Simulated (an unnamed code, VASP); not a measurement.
## One calculation of Ge4P, two programs

```
Ge P
1.0
     2.89153    1.66943    3.86443
    -2.89153    1.66943    3.86443
     0.00000   -3.33885    3.86443
Ge P
4 1
Direct
  0.00000 0.00000 0.50000
  0.50000 0.00000 0.00000
  0.00000 0.50000 0.00000
  0.50000 0.50000 0.50000
  0.00000 0.00000 0.00000
```

Alike in both runs: functional PBE; k mesh 6 × 6 × 6; occupations gaussian, width 0.1 eV; no spin polarisation.

The unnamed code relaxed the structure, and its values are those at the end. VASP's run is a single point on that final structure, the one shown.

|  | VASP | unnamed code |
| --- | --- | --- |
| version | VASP 6.6.1 | unnamed code |
| potentials or method | VASP PAW PBE potentials, release 64 (Ge_d, P) | scalar-relativistic, plane waves, PAW |
| plane-wave cutoff (eV) | 520 | 420 |
| valence electrons in the cell | 61 | 61 |

```csv
,VASP,unnamed code,unnamed code less VASP
gap on the k mesh at the Fermi level (eV),none,none,-
pressure (GPa),0.1,0.1,+0.01
```

A gap of «none» marks a metal or a gap that the smearing closes. The functional is the same, so the differences come from potentials, cutoffs and numerics.

Time and hardware:

- unnamed code: 166 s of wall time on 1 thread of an AMD EPYC (Zen 3), started by `dft run input.yaml --threads 1 --pin off --max-ram 2560MiB --backend cpu --events-out ev --progress --plain --runs-dir out`.

Each run was timed once on a shared host, so it is rough. The unnamed code's time covers its whole relaxation, of 16 steps. The unnamed code was a development build.
